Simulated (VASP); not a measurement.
# O2CH2 in VASP: further runs

O2CH2 is run at these levels: PBEsol, revPBE+D3(BJ); tasks: single point.

Program: VASP 6.6.1. These are calculated values, not measurements. Logs are shortened: lines on timing, memory, paths and dates and some standing lists are left out, and cuts for length are marked.

## 1. The cell of the first run

The cell holds a molecule in a box, 5 atoms: a = 12.690 Å, b = 13.190 Å, c = 13.690 Å, α = 90.00°, β = 90.00°, γ = 90.00°.

## 2. Single point, PBEsol

File INCAR:

```
  PREC = Accurate
  ENCUT = 520
  EDIFF = 1E-6
  ISMEAR = 0
  SIGMA = 0.005
  LREAL = F
  LASPH = T
  NELM = 120
  ALGO = Normal
  ISIF = 2
  LWAVE = F
  LCHARG = F
  GGA = PS
  NBANDS = 17
  GGA_COMPAT = F
  NELMDL = -8
```

File KPOINTS:

```
Automatic mesh
0
Gamma
  1 1 1
```

File POSCAR:

```
H2CO2
1.0
   12.6897444414      0.0000000000      0.0000000000
    0.0000000000     13.1897444414      0.0000000000
    0.0000000000      0.0000000000     13.6897444414
O C H
2 1 2
Direct
    0.5355372600      0.4988879000      0.4356316500
    0.4986836000      0.4094148200      0.5707088200
    0.4954191900      0.4883150500      0.5271778200
    0.5247817700      0.5684804400      0.4138650300
    0.4600623300      0.5592739300      0.5565533000
```

Potentials or basis: VASP PAW PBE potentials, release 64 (O, C, H).

Launch:

```bash
$ cat potpaw_PBE.64/O/POTCAR potpaw_PBE.64/C/POTCAR potpaw_PBE.64/H/POTCAR > POTCAR
$ mpirun -np 1 vasp_gam > vasp.out
```

OUTCAR:

```text
PREC = Accurate
   ENCUT = 520
   EDIFF = 1E-6
   ISMEAR = 0
   LREAL = F
   LASPH = T
   NELM = 120
   ISIF = 2
   GGA = PS
   NELMDL = -8

 ion  position               nearest neighbor table
   1  0.536  0.499  0.436-   4 0.97   3 1.36
   2  0.499  0.409  0.571-   3 1.20
   3  0.495  0.488  0.527-   5 1.11   2 1.20   1 1.36
   4  0.525  0.568  0.414-   1 0.97
   5  0.460  0.559  0.557-   3 1.11

  LATTYP: Found a simple orthorhombic cell.
 ALAT       =    12.6897444414
 B/A-ratio  =     1.0394018967
 C/A-ratio  =     1.0788037935

  Lattice vectors:

 A1 = (  12.6897444414,   0.0000000000,   0.0000000000)
 A2 = (   0.0000000000,  13.1897444414,   0.0000000000)
 A3 = (   0.0000000000,   0.0000000000,  13.6897444414)

Analysis of symmetry for initial positions (statically):
=====================================================================
 Subroutine PRICEL returns:
 Original cell was already a primitive cell.

 Routine SETGRP: Setting up the symmetry group for a
 simple orthorhombic supercell.

 Subroutine GETGRP returns: Found  1 space group operations
 (whereof  1 operations were pure point group operations)
 out of a pool of  8 trial point group operations.

The static configuration has the point symmetry C_1 .

Analysis of symmetry for dynamics (positions and initial velocities):
=====================================================================
 Subroutine PRICEL returns:
 Original cell was already a primitive cell.

 Routine SETGRP: Setting up the symmetry group for a
 simple orthorhombic supercell.

 Subroutine GETGRP returns: Found  1 space group operations
 (whereof  1 operations were pure point group operations)
 out of a pool of  8 trial point group operations.

The dynamic configuration has the point symmetry C_1 .

 Subroutine INISYM returns: Found  1 space group operations
 (whereof  1 operations are pure point group operations),
 and found     1 'primitive' translations

----------------------------------------------------------------------------------------

                                     Primitive cell

  volume of cell :    2291.3139

  direct lattice vectors                    reciprocal lattice vectors
    12.689744441  0.000000000  0.000000000     0.078803793  0.000000000  0.000000000
     0.000000000 13.189744441  0.000000000     0.000000000  0.075816480  0.000000000
     0.000000000  0.000000000 13.689744441     0.000000000  0.000000000  0.073047383

  length of vectors
    12.689744441 13.189744441 13.689744441     0.078803793  0.075816480  0.073047383

  position of ions in fractional coordinates (direct lattice)
     0.535537260  0.498887900  0.435631650
     0.498683600  0.409414820  0.570708820
     0.495419190  0.488315050  0.527177820
     0.524781770  0.568480440  0.413865030
     0.460062330  0.559273930  0.556553300

  ion indices of the primitive-cell ions
   primitive index   ion index
                 1           1
                 2           2
                 3           3
                 4           4
                 5           5

----------------------------------------------------------------------------------------

 KPOINTS: Automatic mesh

Automatic generation of k-mesh.
 Grid dimensions read from file:
 generate k-points for:    1    1    1

 Generating k-lattice:

  Cartesian coordinates                     Fractional coordinates (reciprocal lattice)
     0.078803793  0.000000000  0.000000000     1.000000000  0.000000000  0.000000000
     0.000000000  0.075816480  0.000000000     0.000000000  1.000000000  0.000000000
     0.000000000  0.000000000  0.073047383     0.000000000  0.000000000  1.000000000

  Length of vectors
     0.078803793  0.075816480  0.073047383

  Shift w.r.t. Gamma in fractional coordinates (k-lattice)
     0.000000000  0.000000000  0.000000000

 Subroutine IBZKPT returns following result:
 ===========================================

 Found      1 irreducible k-points:

 Following reciprocal coordinates:
            Coordinates               Weight
  0.000000  0.000000  0.000000      1.000000
   k-points           NKPTS =      1   k-points in BZ     NKDIM =      1   number of bands    NBANDS=     17
   number of dos      NEDOS =    301   number of ions     NIONS =      5
   total plane-waves  NPLWV = ******
   dimension x,y,z NGX =    96 NGY =   98 NGZ =  108
   dimension x,y,z NGXF=   192 NGYF=  196 NGZF=  216
   ions per type =               2   1   2
   NGX,Y,Z   is equivalent  to a cutoff of  12.58, 12.35, 13.12 a.u.
   NGXF,Y,Z  is equivalent  to a cutoff of  25.15, 24.70, 26.23 a.u.
 SYSTEM =  unknown system
   PREC   = accura    normal or accurate (medium, high low for compatibility)
   ISTART =      0    job   : 0-new  1-cont  2-samecut
   ICHARG =      2    charge: 1-file 2-atom 10-const
   ISPIN  =      1    spin polarized calculation?
   LNONCOLLINEAR =      F non collinear calculations
   LSORBIT =      F    spin-orbit coupling
   LASPH  =      T    aspherical Exc in radial PAW
   ENCUT  =  520.0 eV  38.22 Ry    6.18 a.u.  23.59 24.52 25.45*2*pi/ulx,y,z
   NELM   =    120;   NELMIN=  2; NELMDL= -8     # of ELM steps
   EDIFF  = 0.1E-05   stopping-criterion for ELM
   LREAL  =      F    real-space projection
   EDIFFG = 0.1E-04   stopping-criterion for IOM
   NSW    =      0    number of steps for IOM
   IBRION =     -1    ionic relax: 0-MD 1-quasi-New 2-CG
   NFREE  =      0    steps in history (QN), initial steepest desc. (CG)
   ISIF   =      2    stress and relaxation
   ISYM   =      2    0-nonsym 1-usesym 2-fastsym
   POTIM  = 0.5000    time-step for ionic-motion
   TEBEG  =    0.0;   TEEND  =   0.0 temperature during run
   PSTRESS=    0.0 pullay stress
   NELECT =      18.0000    total number of electrons
   NUPDOWN=      -1.0000    fix difference up-down
   EMIN   =  10.00;   EMAX   =-10.00  energy-range for DOS
   EFERMI =   0.00;   METHOD = LEGACY
   ISMEAR =     0;   SIGMA  =   0.01  broadening in eV -4-tet -1-fermi 0-gaus
   EFERMI_NEDOS =   21; number of points for ismear=-14 and -15
   IALGO  =     38    algorithm
   IMIX   =      4    mixing-type and parameters
     AMIX     =   0.40;   BMIX     =  1.00
     AMIX_MAG =   1.60;   BMIX_MAG =  1.00
  volume/ion in A,a.u.               =     458.26      3092.51
  Fermi-wavevector in a.u.,A,eV,Ry     =   0.325440  0.614992  1.441008  0.105911
  Thomas-Fermi vector in A             =   1.216436
   LORBIT       =      0    0 simple, 1 ext, 2 COOP (PROOUT), +10 PAW based schemes
   GGA     = PS    functional components
   LHFCALC =     F    Hartree Fock is set to
   AEXX    =    0.0000 exact exchange contribution
   IVDW    =     0    specifies the selected vdW correction
   LEPSILON=     F    determine dielectric tensor
   LRPA    =     F    only Hartree local field effects (RPA)
 non-spin polarized calculation
 Gauss-broadening in eV      SIGMA  =   0.01
  energy-cutoff  :      520.00
  volume of cell :     2291.31
 maximum number of plane-waves:     30865
 NGX is ok and might be reduce to    96

 number of electron      18.0000000 magnetization

 Free energy of the ion-electron system (eV)
  ---------------------------------------------------
  ext. energy  EPLUGINS =         0.00000000
  ---------------------------------------------------
  free energy    TOTEN  =       -30.42987328 eV

  energy without entropy =      -30.42987328  energy(sigma->0) =      -30.42987328

 E-fermi :  -6.7115     XC(G=0):  -0.3983

 val. band max:       -6.7674935190   @ k =   0.0000   0.0000   0.0000
 cond. band min:      -1.5232239496   @ k =   0.0000   0.0000   0.0000
 fundamental gap:      5.2442695694
 Fermi energy:        -6.7114563301

 k-point     1 :       0.0000    0.0000    0.0000
  band No.  band energies     occupation
      1     -27.8757      2.00000
      2     -25.8972      2.00000
      3     -15.8322      2.00000
      4     -14.3181      2.00000
      5     -11.0657      2.00000
      6     -11.0107      2.00000
[... 9 lines left out ...]
     16       0.8032      0.00000
     17       0.8964      0.00000

------------------------ aborting loop because EDIFF is reached ----------------------------------------

  FORCE on cell =-STRESS in cart. coord.  units (eV):
  Direction    XX          YY          ZZ          XY          YZ          ZX
  --------------------------------------------------------------------------------------
  -------------------------------------------------------------------------------------
  Total       -0.0928988      0.4163838     -0.1057611     -0.0755449     -0.1889285      0.0612077
  in kB       -0.0649585      0.2911520     -0.0739524     -0.0528240     -0.1321063      0.0427988
  external PRESSURE =       0.0507470 kB  Pullay stress =       0.0000000 kB

 VOLUME and BASIS-vectors are now :
 -----------------------------------------------------------------------------
  energy-cutoff  :      520.00
  volume of cell :     2291.31
      direct lattice vectors                 reciprocal lattice vectors
    12.689744441  0.000000000  0.000000000     0.078803793  0.000000000  0.000000000
     0.000000000 13.189744441  0.000000000     0.000000000  0.075816480  0.000000000
     0.000000000  0.000000000 13.689744441     0.000000000  0.000000000  0.073047383

 POSITION                                       TOTAL-FORCE (eV/Angst)
 -----------------------------------------------------------------------------------
      6.79583      6.58020      5.96369        -0.039082     -0.170961      0.201064
      6.32817      5.40008      7.81286         0.011643     -0.269052      0.151409
      6.28674      6.44075      7.21693         0.087856      0.160248     -0.305875
      6.65935      7.49811      5.66571        -0.014324      0.179580     -0.085965
      5.83807      7.37668      7.61907        -0.046093      0.100185      0.039366
 -----------------------------------------------------------------------------------
    total drift:                               -0.001027      0.000327     -0.000713

  FREE ENERGIE OF THE ION-ELECTRON SYSTEM (eV)
  ---------------------------------------------------
  free  energy   TOTEN  =       -30.4298732792 eV

  energy  without entropy=      -30.4298732792  energy(sigma->0) =      -30.42987328
```

Wall time 3.5 min (1 thread of Intel Xeon Platinum 8375C at 2.90GHz (Ice Lake), shared host); peak memory 1.6 GiB.

What came out:

- Free energy: -30.4299 eV
- Largest force: 0.356 eV/Å
- Gap between the frontier levels: 5.24 eV

Forces on the atoms (eV/Å):
```
O   -0.039 -0.171  0.201
O    0.012 -0.269  0.151
C    0.088  0.160 -0.306
H   -0.014  0.180 -0.086
H   -0.046  0.100  0.039
```

Caveat: the PAW data sets were made with another functional, which shifts forces and pressure a little.

## 3. Single point, revPBE+D3(BJ)

File INCAR:

```
SYSTEM = H2CO2
PREC = Accurate ; ENCUT = 520
EDIFF = 1E-6 ; ISMEAR = 0
SIGMA = 0.005 ; LREAL = .FALSE.
LASPH = .TRUE. ; NELM = 120
ALGO = Normal ; ISIF = 2
LWAVE = .FALSE. ; LCHARG = .TRUE.
GGA = RE ; IVDW = 12
LELF = .TRUE. ; LVHAR = .TRUE.
NBANDS = 17 ; GGA_COMPAT = .FALSE.
NELMDL = -8
```

File KPOINTS:

```
Automatic mesh
0
G
  1 1 1
  0 0 0
```

POSCAR is that of step 2.

Potentials or basis: VASP PAW PBE potentials, release 64 (O, C, H).

Launch:

```bash
$ cat potpaw_PBE.64/O/POTCAR potpaw_PBE.64/C/POTCAR potpaw_PBE.64/H/POTCAR > POTCAR
$ mpirun -np 1 vasp_gam > vasp.out
```

Wall time 3.8 min (1 thread of Intel Xeon Platinum 8375C at 2.90GHz (Ice Lake), shared host); peak memory 1.6 GiB.

The run converged. Its results:

```yaml
Free_energy: -29.3140 eV
Largest_force: 0.855 eV/Å
Gap_between_the_frontier_levels: 5.31 eV
Dispersion_energy_per_atom: -0.027 eV
```

Forces on the atoms (eV/Å):
```
O    0.142  0.008 -0.332
O    0.016 -0.729  0.446
C   -0.147  0.608 -0.067
H    0.002  0.084 -0.059
H   -0.013  0.028  0.011
```

Levels at points of the mesh, in eV from the valence-band top:
```csv
k point,band 7,band 8,band 9,band 10,band 11,band 12
"(0.00, 0.00, 0.00)",-2.95,-1.29,0.00,5.31,5.69,6.81
```

Caveat: the PAW data sets were made with another functional, which shifts forces and pressure a little.
